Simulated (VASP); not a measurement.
# TaTeI (P4/mmm) in VASP: a series of runs

Runs on TaTeI. Level: PBE. Tasks: relaxation of cell and atoms, single point.

All numbers are computed with VASP 6.6.1; they aren't measurements. Logs are shortened: lines on timing, memory, paths and dates and some standing lists are left out, and cuts for length are marked.

### Step 1. The cell of the first run

It takes space group P4/mmm (No. 123, tetragonal). Conventional cell: a = 5.329 Å, b = 5.329 Å, c = 5.409 Å, α = 90.00°, β = 90.00°, γ = 90.00°. Ta (site symmetry 4/mmm) has 4 I at 3.77 Å and 8 Te at 4.64 Å within 4.9 Å. Within 3.6 Å of Te (site symmetry 4/mmm) lie 2 I at 2.70 Å. I (site symmetry 4/mmm) has 2 Te at 2.70 Å within 3.6 Å.

The cell was generated, and may not be a known phase.

### Step 2. Relaxation of cell and atoms, PBE

Contents of INCAR:

```
SYSTEM = TaTeI
PREC = Accurate
ENCUT = 600
EDIFF = 1E-6
ISMEAR = 0
SIGMA = 0.1
LREAL = .FALSE.
LASPH = .TRUE.
NELM = 100
ALGO = Normal
ISIF = 3
LWAVE = .FALSE.
LCHARG = .FALSE.
GGA = PE
IBRION = 2
NSW = 90
EDIFFG = -0.04
```

Contents of KPOINTS:

```
Automatic mesh
0
G
  4 4 4
  0 0 0
```

Contents of POSCAR:

```
TaTeI
1.0
    5.3286096600      0.0000000000      0.0000000000
    0.0000000000      5.3286096600      0.0000000000
    0.0000000000      0.0000000000      5.4090415500
Ta Te I
1 1 1
Direct
    0.5000000000      0.5000000000      0.5000000000
    0.0000000000      0.0000000000      0.0000000000
    0.0000000000      0.0000000000      0.5000000000
```

Potentials or basis: VASP PAW PBE potentials, release 64 (Ta_pv, Te, I).

Launch:

```
cat potpaw_PBE.64/Ta_pv/POTCAR potpaw_PBE.64/Te/POTCAR potpaw_PBE.64/I/POTCAR > POTCAR
mpirun -np 1 vasp_std > vasp.out
```

OUTCAR:

```text
SYSTEM = TaTeI
   PREC = Accurate
   ENCUT = 600
   EDIFF = 1E-6
   ISMEAR = 0
   LREAL = .FALSE.
   LASPH = .TRUE.
   NELM = 100
   ISIF = 3
   GGA = PE
   IBRION = 2
   NSW = 90
   EDIFFG = -0.04

 ion  position               nearest neighbor table
   1  0.500  0.500  0.500-
   2  0.000  0.000  0.000-   3 2.70   3 2.70
   3  0.000  0.000  0.500-   2 2.70   2 2.70

  LATTYP: Found a simple tetragonal cell.
 ALAT       =     5.3286096600
 C/A-ratio  =     1.0150943483

  Lattice vectors:

 A1 = (   5.3286096600,   0.0000000000,   0.0000000000)
 A2 = (   0.0000000000,   5.3286096600,   0.0000000000)
 A3 = (   0.0000000000,   0.0000000000,   5.4090415500)

Analysis of symmetry for initial positions (statically):
=====================================================================
 Subroutine PRICEL returns:
 Original cell was already a primitive cell.

 Routine SETGRP: Setting up the symmetry group for a
 simple tetragonal supercell.

 Subroutine GETGRP returns: Found 16 space group operations
 (whereof 16 operations were pure point group operations)
 out of a pool of 16 trial point group operations.

The static configuration has the point symmetry D_4h.

Analysis of symmetry for dynamics (positions and initial velocities):
=====================================================================
 Subroutine PRICEL returns:
 Original cell was already a primitive cell.

 Routine SETGRP: Setting up the symmetry group for a
 simple tetragonal supercell.

 Subroutine GETGRP returns: Found 16 space group operations
 (whereof 16 operations were pure point group operations)
 out of a pool of 16 trial point group operations.

The dynamic configuration has the point symmetry D_4h.

 Subroutine INISYM returns: Found 16 space group operations
 (whereof 16 operations are pure point group operations),
 and found     1 'primitive' translations

----------------------------------------------------------------------------------------

                                     Primitive cell

  volume of cell :     153.5848

  direct lattice vectors                    reciprocal lattice vectors
     5.328609660  0.000000000  0.000000000     0.187666214  0.000000000  0.000000000
     0.000000000  5.328609660  0.000000000     0.000000000  0.187666214  0.000000000
     0.000000000  0.000000000  5.409041550     0.000000000  0.000000000  0.184875637

  length of vectors
     5.328609660  5.328609660  5.409041550     0.187666214  0.187666214  0.184875637

  position of ions in fractional coordinates (direct lattice)
     0.500000000  0.500000000  0.500000000
     0.000000000  0.000000000  0.000000000
     0.000000000  0.000000000  0.500000000

  ion indices of the primitive-cell ions
   primitive index   ion index
                 1           1
                 2           2
                 3           3

----------------------------------------------------------------------------------------

 KPOINTS: Automatic mesh

Automatic generation of k-mesh.
 Grid dimensions read from file:
 generate k-points for:    4    4    4

 Generating k-lattice:

  Cartesian coordinates                     Fractional coordinates (reciprocal lattice)
     0.046916553  0.000000000  0.000000000     0.250000000  0.000000000  0.000000000
     0.000000000  0.046916553  0.000000000     0.000000000  0.250000000  0.000000000
     0.000000000  0.000000000  0.046218909     0.000000000  0.000000000  0.250000000

  Length of vectors
     0.046916553  0.046916553  0.046218909

  Shift w.r.t. Gamma in fractional coordinates (k-lattice)
     0.000000000  0.000000000  0.000000000

 Subroutine IBZKPT returns following result:
 ===========================================

 Found     18 irreducible k-points:

 Following reciprocal coordinates:
            Coordinates               Weight
  0.000000  0.000000  0.000000      1.000000
  0.250000  0.000000  0.000000      4.000000
  0.500000  0.000000  0.000000      2.000000
  0.250000  0.250000  0.000000      4.000000
  0.500000  0.250000  0.000000      4.000000
  0.500000  0.500000  0.000000      1.000000
[... 10 lines left out ...]
  0.500000  0.250000  0.500000      4.000000
  0.500000  0.500000  0.500000      1.000000
   k-points           NKPTS =     18   k-points in BZ     NKDIM =     18   number of bands    NBANDS=     16
   number of dos      NEDOS =    301   number of ions     NIONS =      3
   total plane-waves  NPLWV = 110592
   dimension x,y,z NGX =    48 NGY =   48 NGZ =   48
   dimension x,y,z NGXF=    96 NGYF=   96 NGZF=   96
   ions per type =               1   1   1
   NGX,Y,Z   is equivalent  to a cutoff of  14.98, 14.98, 14.75 a.u.
   NGXF,Y,Z  is equivalent  to a cutoff of  29.95, 29.95, 29.51 a.u.
 SYSTEM =  TaTeI
   PREC   = accura    normal or accurate (medium, high low for compatibility)
   ISTART =      0    job   : 0-new  1-cont  2-samecut
   ICHARG =      2    charge: 1-file 2-atom 10-const
   ISPIN  =      1    spin polarized calculation?
   LNONCOLLINEAR =      F non collinear calculations
   LSORBIT =      F    spin-orbit coupling
   LASPH  =      T    aspherical Exc in radial PAW
   ENCUT  =  600.0 eV  44.10 Ry    6.64 a.u.  10.64 10.64 10.80*2*pi/ulx,y,z
   NELM   =    100;   NELMIN=  2; NELMDL= -5     # of ELM steps
   EDIFF  = 0.1E-05   stopping-criterion for ELM
   LREAL  =      F    real-space projection
   EDIFFG = -.4E-01   stopping-criterion for IOM
   NSW    =     90    number of steps for IOM
   IBRION =      2    ionic relax: 0-MD 1-quasi-New 2-CG
   NFREE  =      1    steps in history (QN), initial steepest desc. (CG)
   ISIF   =      3    stress and relaxation
   ISYM   =      2    0-nonsym 1-usesym 2-fastsym
   POTIM  = 0.5000    time-step for ionic-motion
   TEBEG  =    0.0;   TEEND  =   0.0 temperature during run
   PSTRESS=    0.0 pullay stress
   NELECT =      24.0000    total number of electrons
   NUPDOWN=      -1.0000    fix difference up-down
   EMIN   =  10.00;   EMAX   =-10.00  energy-range for DOS
   EFERMI =   0.00;   METHOD = LEGACY
   ISMEAR =     0;   SIGMA  =   0.10  broadening in eV -4-tet -1-fermi 0-gaus
   EFERMI_NEDOS =   21; number of points for ismear=-14 and -15
   IALGO  =     38    algorithm
   IMIX   =      4    mixing-type and parameters
     AMIX     =   0.40;   BMIX     =  1.00
     AMIX_MAG =   1.60;   BMIX_MAG =  1.00
  volume/ion in A,a.u.               =      51.19       345.48
  Fermi-wavevector in a.u.,A,eV,Ry     =   0.881785  1.666331 10.579131  0.777544
  Thomas-Fermi vector in A             =   2.002328
   LORBIT       =      0    0 simple, 1 ext, 2 COOP (PROOUT), +10 PAW based schemes
   GGA     = PE    functional components
   LHFCALC =     F    Hartree Fock is set to
   AEXX    =    0.0000 exact exchange contribution
   IVDW    =     0    specifies the selected vdW correction
   LEPSILON=     F    determine dielectric tensor
   LRPA    =     F    only Hartree local field effects (RPA)
 conjugate gradient relaxation of ions
 non-spin polarized calculation
 Gauss-broadening in eV      SIGMA  =   0.10
  energy-cutoff  :      600.00
  volume of cell :      153.58
 maximum number of plane-waves:      5164
 NGX is ok and might be reduce to    48

--------------------------------------- Ionic step        1  -------------------------------------------

 number of electron      23.9999999 magnetization

 Free energy of the ion-electron system (eV)
  ---------------------------------------------------
  ext. energy  EPLUGINS =         0.00000000
  ---------------------------------------------------
  free energy    TOTEN  =        -7.56411166 eV

  energy without entropy =       -7.47829560  energy(sigma->0) =       -7.52120363

------------------------ aborting loop because EDIFF is reached ----------------------------------------

  FORCE on cell =-STRESS in cart. coord.  units (eV):
  Direction    XX          YY          ZZ          XY          YZ          ZX
  --------------------------------------------------------------------------------------
  -------------------------------------------------------------------------------------
  Total       -5.0984418     -5.0984418     12.4780042      0.0000000      0.0000000      0.0000000
  in kB      -53.1863171    -53.1863171    130.1690030      0.0000000      0.0000000      0.0000000
  external PRESSURE =       7.9321229 kB  Pullay stress =       0.0000000 kB
[... 92 lines left out ...]
  FREE ENERGIE OF THE ION-ELECTRON SYSTEM (eV)
  ---------------------------------------------------
  free  energy   TOTEN  =        -8.8551883186 eV

  energy  without entropy=       -8.7868315575  energy(sigma->0) =       -8.82100994

 E-fermi :  21.7569     XC(G=0): -13.9539

 val. band max:       21.7480571143   @ k =   0.5000   0.5000   0.0000
 cond. band min:      21.8269182404   @ k =   0.2500   0.2500   0.5000
 fundamental gap:      0.0788611262
 Fermi energy:        21.7568678793

 k-point     1 :       0.0000    0.0000    0.0000
  band No.  band energies     occupation
      1     -23.0097      2.00000
      2     -23.0097      2.00000
      3     -18.6395      2.00000
      4      -1.4547      2.00000
      5       7.4607      2.00000
      6       7.9683      2.00000
[... 319 lines left out ...]
      3     -14.9231      2.00000
      4      -3.6490      2.00000
      5      12.2152      2.00000
      6      12.2152      2.00000
[... 8 lines left out ...]
     15      25.0269      0.00000
     16      26.4951      0.00000

 E-fermi :   5.7302     XC(G=0):  -9.5313

 val. band max:        5.7227071483   @ k =   0.2500   0.0000   0.5000
 cond. band min:       5.7412895342   @ k =   0.0000   0.0000   0.0000
 fundamental gap:      0.0185823860
 Fermi energy:         5.7302344797

 k-point     1 :       0.0000    0.0000    0.0000
  band No.  band energies     occupation
      1     -29.7936      2.00000
      2     -29.7936      2.00000
      3     -29.5270      2.00000
      4     -11.0442      2.00000
      5      -5.2341      2.00000
      6      -0.8102      2.00000
[... 319 lines left out ...]
      3     -29.5154      2.00000
      4     -10.0946      2.00000
      5      -4.0565      2.00000
      6      -0.9822      2.00000
[... 8 lines left out ...]
     15       6.0574      0.00000
     16       7.0389      0.00000

[... ionic steps 4 to 15 ...]

--------------------------------------- Ionic step       16  -------------------------------------------

 number of electron      24.0000002 magnetization

------------------------ aborting loop because EDIFF is reached ----------------------------------------
[... 69 lines left out ...]
--------------------------------------- Ionic step       18  -------------------------------------------

 number of electron      24.0000001 magnetization

 Free energy of the ion-electron system (eV)
  ---------------------------------------------------
  ext. energy  EPLUGINS =         0.00000000
  ---------------------------------------------------
  free energy    TOTEN  =       -11.32385925 eV

  energy without entropy =      -11.28415937  energy(sigma->0) =      -11.30400931

 E-fermi :   5.3045     XC(G=0):  -9.3470

 val. band max:        5.3027410188   @ k =   0.2500   0.2500   0.2500
 cond. band min:       5.3241101543   @ k =   0.2500   0.2500   0.2500
 fundamental gap:      0.0213691355
 Fermi energy:         5.3044701604

 k-point     1 :       0.0000    0.0000    0.0000
  band No.  band energies     occupation
      1     -30.2036      2.00000
      2     -30.2036      2.00000
      3     -30.0576      2.00000
      4     -10.9418      2.00000
      5      -5.5655      2.00000
      6      -1.1324      2.00000
[... 361 lines left out ...]
  FREE ENERGIE OF THE ION-ELECTRON SYSTEM (eV)
  ---------------------------------------------------
  free  energy   TOTEN  =       -11.3238592529 eV

  energy  without entropy=      -11.2841593720  energy(sigma->0) =      -11.30400931

 reached required accuracy - stopping structural energy minimisation
```

Run time: 8.1 min. Hardware: 1 thread of Intel Xeon 6975P-C (Granite Rapids), shared host; peak memory 0.42 GiB.

Results:

```
Free energy                           : -11.3239 eV
Relaxed volume                        : 32.39 Å³/atom
Relaxed cell                          : a = 3.855 Å, b = 3.855 Å, c = 6.539 Å, α = 90.00°, β = 90.00°, γ = 90.00°
Space group after relaxing (to 0.1 Å) : P4/mmm (No. 123)
Pressure after relaxing               : -0.1 GPa
Band gap on the k mesh                : zero (bands 12 and 13 overlap by 1.25 eV)
```

Stress tensor (GPa, compression positive):
```
-0.19  0.00  0.00
 0.00 -0.19  0.00
 0.00  0.00  0.02
```

Final structure:
```cif
data_structure
_symmetry_space_group_name_H-M 'P 1'
_symmetry_Int_Tables_number 1
_cell_length_a 3.8548
_cell_length_b 3.8548
_cell_length_c 6.5391
_cell_angle_alpha 90.000
_cell_angle_beta 90.000
_cell_angle_gamma 90.000
_cell_volume 97.17
loop_
_atom_site_label
_atom_site_type_symbol
_atom_site_fract_x
_atom_site_fract_y
_atom_site_fract_z
_atom_site_occupancy
Ta1 Ta 0.50000 0.50000 0.50000 1
Te1 Te 0.00000 0.00000 0.00000 1
I1 I 0.00000 0.00000 0.50000 1
```

Levels at points of the mesh, in eV from the Fermi level:
```csv
k point,band 8,band 9,band 10,band 11,band 12,band 13,band 14,band 15,band 16
"(0.00, 0.00, 0.00)",-4.39,-3.01,-1.02,-0.42,0.06,0.06,0.34,0.34,0.75
"(0.50, 0.00, 0.00)",-6.28,-3.17,0.12,0.32,0.36,0.63,0.75,0.99,1.77
"(0.50, 0.50, 0.00)",-5.37,-2.18,-2.18,-1.41,-1.41,-0.89,0.16,1.19,1.27
"(0.00, 0.00, 0.50)",-4.36,-3.00,-2.87,-1.02,-0.46,-0.46,0.44,0.89,0.89
"(0.50, 0.00, 0.50)",-4.95,-3.30,-1.71,-0.28,0.32,0.35,0.64,1.22,2.96
"(0.50, 0.50, 0.50)",-3.91,-2.86,-2.86,-1.26,-0.77,-0.48,-0.48,0.33,1.19
```

Caveat: the volume moved by over 15 % at a fixed basis, so the end points are rough; spin-orbit coupling is left out, which moves the levels of the heavy elements.

### Step 3. Single point, PBE

Contents of INCAR:

```
PREC = Accurate
ENCUT = 520
EDIFF = 1E-7
ISMEAR = 0
SIGMA = 0.1
LREAL = False
LASPH = True
NELM = 100
ALGO = Normal
ISIF = 2
LWAVE = False
LCHARG = False
GGA = PE
NBANDS = 19
```

Contents of KPOINTS:

```
Automatic mesh
0
Gamma
  4 4 4
```

POSCAR is that of step 2.

Potentials or basis: VASP PAW PBE potentials, release 64 (Ta_pv, Te, I).

Launch:

```
cat potpaw_PBE.64/Ta_pv/POTCAR potpaw_PBE.64/Te/POTCAR potpaw_PBE.64/I/POTCAR > POTCAR
mpirun -np 1 vasp_std > vasp.out
```

Run time: 28 s. Hardware: 1 thread of Intel Xeon 6975P-C (Granite Rapids), shared host; peak memory 0.27 GiB.

It converged, with:

```yaml
Free_energy: -7.5642 eV
Pressure: 0.8 GPa
Band_gap_on_the_k_mesh: zero (bands 12 and 13 overlap by 0.44 eV)
```

Stress tensor (GPa, compression positive):
```
-5.32  0.00  0.00
 0.00 -5.32  0.00
 0.00  0.00 13.00
```

Levels at points of the mesh, in eV from the Fermi level:
```tsv
k point	band 8	band 9	band 10	band 11	band 12	band 13	band 14	band 15	band 16	band 17
(0.00, 0.00, 0.00)	-3.76	-1.85	-0.40	-0.14	-0.13	0.10	0.10	0.20	0.20	4.26
(0.50, 0.00, 0.00)	-3.87	-0.84	-0.12	0.01	0.09	0.10	0.13	0.84	0.88	1.81
(0.50, 0.50, 0.00)	-4.18	-1.48	-0.15	-0.15	-0.08	-0.04	-0.04	0.02	0.24	4.45
(0.00, 0.00, 0.50)	-1.48	-1.37	-1.24	-1.24	-0.37	-0.35	-0.11	0.30	0.30	0.32
(0.50, 0.00, 0.50)	-1.76	-1.37	-1.02	-0.21	-0.04	-0.04	0.03	0.12	0.69	0.72
(0.50, 0.50, 0.50)	-1.76	-1.76	-1.32	-1.08	-0.29	0.15	0.18	0.24	0.37	0.37
```

Caveat: the stress differs along the axes, from -5 to 13 GPa; spin-orbit coupling is left out, which moves the levels of the heavy elements.

### Step 4. Single point, PBE, collinear spin

This run uses another cell than the first one, of 31.80 Å³/atom.

Contents of INCAR:

```
ALGO = Normal
EDIFF = 1E-6
ENCUT = 520
GGA = PE
ISIF = 2
ISMEAR = 0
ISPIN = 2
LASPH = T
LCHARG = F
LMAXMIX = 4
LORBIT = 11
LREAL = F
LWAVE = F
MAGMOM = 0.2 0.2 0.2
NBANDS = 23
NELM = 150
PREC = Accurate
SIGMA = 0.1
```

Contents of KPOINTS:

```
k-points
0
Gamma
  12 12 8
```

Contents of POSCAR:

```
TaTeI
1.0
    3.8892449770      0.0000000000      0.0000000000
    0.0000000000      3.8892449770      0.0000000000
    0.0000000000      0.0000000000      6.3073051422
Ta Te I
1 1 1
Direct
    0.5000000000      0.5000000000      0.5000000000
    0.0000000000      0.0000000000      0.0000000000
    0.0000000000      0.0000000000      0.5000000000
```

Launch:

```
cat potpaw_PBE.64/Ta_pv/POTCAR potpaw_PBE.64/Te/POTCAR potpaw_PBE.64/I/POTCAR > POTCAR
mpirun -np 1 vasp_std > vasp.out
```

It took 10 min on 1 thread of Intel Xeon 6975P-C (Granite Rapids), shared host; peak memory 0.61 GiB.

The run converged. Its results:

| Quantity | Value |
| --- | --- |
| Free energy | -11.2307 eV |
| Pressure | 0.0 GPa |
| Band gap on the k mesh | zero (filled and empty bands overlap) |
| Net moment | 0.00 μB per cell |
| Valence electrons inside the program's atomic spheres | Ta 8.74; Te 3.23; I 4.35 |

Levels at points of the mesh, in eV from the Fermi level:
Spin up:
| k point | band 8 | band 9 | band 10 | band 11 | band 12 | band 13 | band 14 | band 15 | band 16 | band 17 |
| --- | --- | --- | --- | --- | --- | --- | --- | --- | --- | --- |
| (0.00, 0.00, 0.00) | -4.38 | -2.82 | -0.92 | -0.40 | 0.09 | 0.09 | 0.28 | 0.28 | 0.66 | 1.02 |
| (0.50, 0.00, 0.00) | -6.14 | -3.14 | 0.32 | 0.39 | 0.39 | 0.64 | 0.79 | 1.02 | 2.04 | 2.79 |
| (0.50, 0.50, 0.00) | -5.69 | -2.12 | -2.12 | -1.34 | -1.34 | -0.93 | 0.17 | 1.24 | 1.59 | 1.80 |
| (0.00, 0.00, 0.50) | -4.34 | -2.83 | -2.81 | -0.91 | -0.60 | -0.60 | 0.28 | 0.97 | 0.97 | 1.29 |
| (0.50, 0.00, 0.50) | -4.69 | -3.33 | -1.74 | -0.22 | 0.37 | 0.40 | 0.47 | 1.13 | 2.93 | 3.41 |
| (0.50, 0.50, 0.50) | -3.74 | -2.95 | -2.95 | -1.37 | -0.77 | -0.23 | -0.23 | 0.36 | 1.24 | 1.86 |
Spin down:
```csv
k point,band 8,band 9,band 10,band 11,band 12,band 13,band 14,band 15,band 16,band 17
"(0.00, 0.00, 0.00)",-4.38,-2.82,-0.92,-0.40,0.09,0.09,0.28,0.28,0.66,1.02
"(0.50, 0.00, 0.00)",-6.14,-3.14,0.32,0.39,0.39,0.64,0.79,1.02,2.04,2.79
"(0.50, 0.50, 0.00)",-5.69,-2.12,-2.12,-1.34,-1.34,-0.94,0.16,1.23,1.58,1.80
"(0.00, 0.00, 0.50)",-4.34,-2.83,-2.81,-0.92,-0.60,-0.60,0.28,0.97,0.97,1.29
"(0.50, 0.00, 0.50)",-4.69,-3.33,-1.74,-0.22,0.37,0.39,0.47,1.13,2.92,3.41
"(0.50, 0.50, 0.50)",-3.74,-2.95,-2.95,-1.37,-0.78,-0.23,-0.23,0.36,1.23,1.86
```

Caveat: spin-orbit coupling is left out, which moves the levels of the heavy elements.

### Step 5. The runs side by side

```tsv
task	spin	cell	k mesh	cutoff (eV)	gap on the mesh (eV)	pressure (GPa)
relaxation of cell and atoms	off	relaxed from a = 5.329, b = 5.329, c = 5.409 Å, 3 atoms	4 × 4 × 4	600	none	-0.1
single point	off	a = 5.329, b = 5.329, c = 5.409 Å, 3 atoms	4 × 4 × 4	520	none	0.8
single point	collinear	a = 3.889, b = 3.889, c = 6.307 Å, 3 atoms	12 × 12 × 8	520	none	0.0
```

Alike in all rows: level PBE; potentials or basis VASP PAW PBE potentials, release 64 (Ta_pv, Te, I); smearing gaussian 0.1 eV.

Caveats: spin-orbit coupling is left out, which moves the levels of the heavy elements; the volume moved by over 15 % at a fixed basis, so the end points are rough (at least some runs); the stress differs along the axes, from -5 to 13 GPa (at least some runs).

Absolute energies hang on the potentials; compare differences alone.

The gap in the log of VASP goes by the Fermi energy; the results here count the filled bands.